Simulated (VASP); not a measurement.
# Be3CdO4 (P-62c) in VASP: notebook, part 3 of 3

VASP 6.6.1. Earlier steps stand in the parts before.

## 4. Relaxation of cell and atoms, PBE

This run uses another cell than the first one, of 9.68 Å³/atom.

File INCAR:

```
SYSTEM = Be3CdO4
  PREC = Accurate
  ENCUT = 600
  EDIFF = 1E-7
  ISMEAR = 0
  SIGMA = 0.15
  LREAL = Auto
  LASPH = .TRUE.
  NELM = 80
  ALGO = Normal
  ISIF = 3
  LWAVE = .FALSE.
  LCHARG = .FALSE.
  GGA = PE
  IBRION = 2
  NSW = 36
  EDIFFG = -0.08
```

File KPOINTS:

```
Automatic mesh
0
G
  3 3 2
  0 0 0
```

File POSCAR:

```
Be3CdO4
1.0
    4.5600000000      0.0000000000      0.0000000000
   -2.2800000000      3.9490758400      0.0000000000
    0.0000000000      0.0000000000      8.6000000000
Be Cd O
6 2 8
Direct
    0.0000000000      0.0000000000      0.0000000000
    0.6666666700      0.3333333300      0.9380000000
    0.3333333300      0.6666666700      0.0620000000
    0.0000000000      0.0000000000      0.5000000000
    0.3333333300      0.6666666700      0.4380000000
    0.6666666700      0.3333333300      0.5620000000
    0.3333333300      0.6666666700      0.7500000000
    0.6666666700      0.3333333300      0.2500000000
    0.6649500000      0.6649500000      0.0000000000
    0.0000000000      0.3350500000      0.0000000000
    0.3350500000      0.0000000000      0.0000000000
    0.6649500000      0.6649500000      0.5000000000
    0.0000000000      0.3350500000      0.5000000000
    0.3350500000      0.0000000000      0.5000000000
    0.6666666700      0.3333333300      0.7500000000
    0.3333333300      0.6666666700      0.2500000000
```

Potentials or basis: VASP PAW PBE potentials, release 64 (Be, Cd, O).

Launch:

```
$ cat potpaw_PBE.64/Be/POTCAR potpaw_PBE.64/Cd/POTCAR potpaw_PBE.64/O/POTCAR > POTCAR
$ mpirun -np 1 vasp_std > vasp.out
```

OUTCAR:

```text
SYSTEM = Be3CdO4
   PREC = Accurate
   ENCUT = 600
   EDIFF = 1E-7
   ISMEAR = 0
   LREAL = Auto
   LASPH = .TRUE.
   NELM = 80
   ISIF = 3
   GGA = PE
   IBRION = 2
   NSW = 36
   EDIFFG = -0.08

 ion  position               nearest neighbor table
   1  0.000  0.000  0.000-   9 1.53  10 1.53  11 1.53
   2  0.667  0.333  0.938-  10 1.61  11 1.61   9 1.61  15 1.62   8 2.68
   3  0.333  0.667  0.062-  11 1.61  10 1.61   9 1.61  16 1.62   7 2.68
   4  0.000  0.000  0.500-  12 1.53  13 1.53  14 1.53
   5  0.333  0.667  0.438-  14 1.61  13 1.61  12 1.61  16 1.62   7 2.68
   6  0.667  0.333  0.562-  13 1.61  14 1.61  12 1.61  15 1.62   8 2.68
   7  0.333  0.667  0.750-  11 2.63  14 2.63  13 2.63  10 2.63   9 2.63  12 2.63  15 2.63  15 2.63
                            15 2.63   3 2.68   5 2.68
   8  0.667  0.333  0.250-  10 2.63  13 2.63  11 2.63  14 2.63   9 2.63  12 2.63  16 2.63  16 2.63
                            16 2.63   2 2.68   6 2.68
   9  0.665  0.665  0.000-   1 1.53   2 1.61   3 1.61   8 2.63   7 2.63
[... 212 lines left out ...]
  Total        2.7780171      2.7780171      6.2060718      0.0000000      0.0000000     -0.0000000
  in kB       28.7399974     28.7399974     64.2049643      0.0000000      0.0000000     -0.0000000
  external PRESSURE =      40.5616530 kB  Pullay stress =       0.0000000 kB
[... 137 lines left out ...]
--------------------------------------- Ionic step        4  -------------------------------------------

 number of electron      84.0000024 magnetization

 Free energy of the ion-electron system (eV)
  ---------------------------------------------------
  ext. energy  EPLUGINS =         0.00000000
  ---------------------------------------------------
  free energy    TOTEN  =       -98.30899072 eV

  energy without entropy =      -98.30781081  energy(sigma->0) =      -98.30840076

 E-fermi :   2.0171     XC(G=0): -10.3711

 val. band max:        1.7099925693   @ k =   0.0000   0.0000   0.0000
 cond. band min:       2.2410360124   @ k =   0.0000   0.0000   0.0000
 fundamental gap:      0.5310434431
 Fermi energy:         2.0171159894

 k-point     1 :       0.0000    0.0000    0.0000
  band No.  band energies     occupation
      1     -16.3233      2.00000
      2     -16.1433      2.00000
      3     -14.7147      2.00000
      4     -14.7147      2.00000
      5     -14.7129      2.00000
      6     -14.7129      2.00000
[... 356 lines left out ...]
  FREE ENERGIE OF THE ION-ELECTRON SYSTEM (eV)
  ---------------------------------------------------
  free  energy   TOTEN  =       -98.3089907161 eV

  energy  without entropy=      -98.3078108104  energy(sigma->0) =      -98.30840076

 reached required accuracy - stopping structural energy minimisation
```

It took 15 min on 1 thread of AMD EPYC, shared host; peak memory 0.29 GiB.

What came out:

```
Free energy                           : -98.3090 eV
Relaxed volume                        : 9.97 Å³/atom
Relaxed cell                          : a = 4.584 Å, b = 4.584 Å, c = 8.767 Å, α = 90.00°, β = 90.00°, γ = 120.00°
Space group after relaxing (to 0.1 Å) : P-62c (No. 190)
Energy gained by relaxing             : 13.8 meV/atom
Ionic steps                           : 4
Pressure after relaxing               : -0.2 GPa
Largest force after relaxing          : 0.034 eV/Å
Band gap on the k mesh                : 0.53 eV
```

Forces on the atoms (eV/Å):
```
Be   0.000  0.000  0.000
Be   0.000  0.000  0.029
Be   0.000  0.000 -0.029
Be   0.000  0.000  0.000
Be   0.000  0.000  0.029
Be   0.000  0.000 -0.029
Cd   0.000  0.000  0.000
Cd   0.000  0.000  0.000
O    0.017  0.029  0.000
O    0.017 -0.029  0.000
O   -0.034  0.000  0.000
O    0.017  0.029  0.000
O    0.017 -0.029  0.000
O   -0.034  0.000  0.000
O    0.000  0.000  0.000
O    0.000  0.000  0.000
```

Stress tensor (GPa, compression positive):
```
-0.41  0.00  0.00
 0.00 -0.41  0.00
 0.00  0.00  0.36
```

The path:
```
step  energy change (eV)  largest force (eV/Å)  pressure (GPa)  volume (Å³)
   1              0.0000                1.1907            4.06       154.87
   2             -0.2084                0.2499           -0.83       160.42
   3             -0.2095                0.2171           -0.53       160.03
   4             -0.2204                0.0336           -0.15       159.55
```

Final structure:
```
CELL_PARAMETERS angstrom
4.58408 0.00000 0.00000
-2.29204 3.96993 0.00000
0.00000 0.00000 8.76696
ATOMIC_POSITIONS crystal
Be 0.00000 0.00000 0.00000
Be 0.66667 0.33333 0.93086
Be 0.33333 0.66667 0.06914
Be 0.00000 0.00000 0.50000
Be 0.33333 0.66667 0.43086
Be 0.66667 0.33333 0.56914
Cd 0.33333 0.66667 0.75000
Cd 0.66667 0.33333 0.25000
O 0.66534 0.66534 0.00000
O 0.00000 0.33466 0.00000
O 0.33466 0.00000 0.00000
O 0.66534 0.66534 0.50000
O 0.00000 0.33466 0.50000
O 0.33466 0.00000 0.50000
O 0.66667 0.33333 0.75000
O 0.33333 0.66667 0.25000
```

Caveat: the k points lie up to 0.53 Å⁻¹ apart in the final cell; semilocal functionals underestimate gaps, and a narrow one can read as zero; the relaxation stopped at a loose force limit of 0.08 eV/Å, so its end isn't a converged minimum.

## 5. Single point, PBE

File INCAR:

```
PREC = Accurate
ENCUT = 520
EDIFF = 1E-6
ISMEAR = 0
SIGMA = 0.02
LREAL = Auto
LASPH = T
NELM = 60
ALGO = Normal
ISIF = 2
LWAVE = F
LCHARG = F
GGA = PE
NBANDS = 56
```

File KPOINTS:

```
regular mesh
0
Gamma
  12 12 4
```

File POSCAR:

```
Be3CdO4
1.0
    4.5767463371      0.0000000000      0.0000000000
   -2.2883731686      3.9635785946      0.0000000000
    0.0000000000      0.0000000000      8.7825479130
Be Cd O
6 2 8
Direct
    0.0000000000      0.0000000000      0.0000000000
    0.6666666667      0.3333333333      0.9310835456
    0.3333333333      0.6666666667      0.0689164544
    0.0000000000      0.0000000000      0.5000000000
    0.3333333333      0.6666666667      0.4310835456
    0.6666666667      0.3333333333      0.5689164544
    0.3333333333      0.6666666667      0.7500000000
    0.6666666667      0.3333333333      0.2500000000
    0.6652968100      0.6652968100      0.0000000000
    0.0000000000      0.3347031900      0.0000000000
    0.3347031900      0.0000000000      0.0000000000
    0.6652968100      0.6652968100      0.5000000000
    0.0000000000      0.3347031900      0.5000000000
    0.3347031900      0.0000000000      0.5000000000
    0.6666666667      0.3333333333      0.7500000000
    0.3333333333      0.6666666667      0.2500000000
```

Launch:

```
$ cat potpaw_PBE.64/Be/POTCAR potpaw_PBE.64/Cd/POTCAR potpaw_PBE.64/O/POTCAR > POTCAR
$ mpirun -np 1 vasp_std > vasp.out
```

Wall time 43 min (1 thread of AMD EPYC, shared host); peak memory 0.45 GiB.

Results (log left out):

| Quantity | Value |
| --- | --- |
| Free energy | -98.3235 eV |
| Pressure | 0.3 GPa |
| Largest force | 0.015 eV/Å |
| Band gap on the k mesh | 0.54 eV |

Forces on the atoms (eV/Å):
```
Be   0.000  0.000  0.000
Be   0.000  0.000 -0.007
Be   0.000  0.000  0.007
Be   0.000  0.000  0.000
Be   0.000  0.000 -0.007
Be   0.000  0.000  0.007
Cd   0.000  0.000  0.000
Cd   0.000  0.000  0.000
O    0.008  0.013  0.000
O    0.008 -0.013  0.000
O   -0.015  0.000  0.000
O    0.008  0.013  0.000
O    0.008 -0.013  0.000
O   -0.015  0.000  0.000
O    0.000  0.000  0.000
O    0.000  0.000  0.000
```

Levels at points of the mesh, in eV from the valence-band top:
```tsv
k point	band 38	band 39	band 40	band 41	band 42	band 43	band 44	band 45	band 46	band 47
(0.00, 0.00, 0.00)	-0.36	-0.18	-0.18	0.00	0.00	0.54	3.62	6.80	7.65	7.70
(0.50, 0.00, 0.00)	-0.89	-0.81	-0.77	-0.44	-0.01	3.11	4.09	5.56	5.91	8.36
(0.00, 0.00, 0.50)	-0.44	-0.18	-0.18	-0.18	-0.18	1.96	1.96	8.21	8.21	8.28
(0.50, 0.00, 0.50)	-1.26	-0.50	-0.50	-0.08	-0.08	3.64	3.64	5.62	5.62	8.25
```

Caveat: semilocal functionals underestimate gaps, and a narrow one can read as zero. A k mesh can miss the band edges.

## 6. The runs side by side

| task | cell | k mesh | cutoff (eV) | smearing | gap on the mesh (eV) | pressure (GPa) | largest force (eV/Å) |
| --- | --- | --- | --- | --- | --- | --- | --- |
| single point | a = 4.576, b = 4.576, c = 8.775 Å, angles 90.0, 90.0, 120.0°, 16 atoms, atomic positions A | 3 × 3 × 2 | 520 | gaussian 0.15 eV | 0.53 | 0.5 | 0.07 |
| single point | a = 4.577, b = 4.577, c = 8.783 Å, angles 90.0, 90.0, 120.0°, 16 atoms, atomic positions B | 3 × 3 × 2 | 520 | gaussian 0.1 eV | 0.53 | 0.3 | 0.02 |
| relaxation of cell and atoms | relaxed from a = 4.560, b = 4.560, c = 8.600 Å, angles 90.0, 90.0, 120.0°, 16 atoms, atomic positions C | 3 × 3 × 2 | 600 | gaussian 0.15 eV | 0.53 | -0.2 | 0.03 |
| single point | a = 4.577, b = 4.577, c = 8.783 Å, angles 90.0, 90.0, 120.0°, 16 atoms, atomic positions B | 12 × 12 × 4 | 520 | gaussian 0.02 eV | 0.54 | 0.3 | 0.02 |

Alike in all rows: level PBE; potentials or basis VASP PAW PBE potentials, release 64 (Be, Cd, O); no spin polarisation.

Caveats: some runs use coarse meshes; semilocal functionals underestimate gaps, and a narrow one can read as zero; the relaxation stopped at a loose force limit of 0.08 eV/Å, so its end isn't a converged minimum (at least some runs).

Total energies depend on the potentials used, so only differences within one code and one set of settings carry meaning.
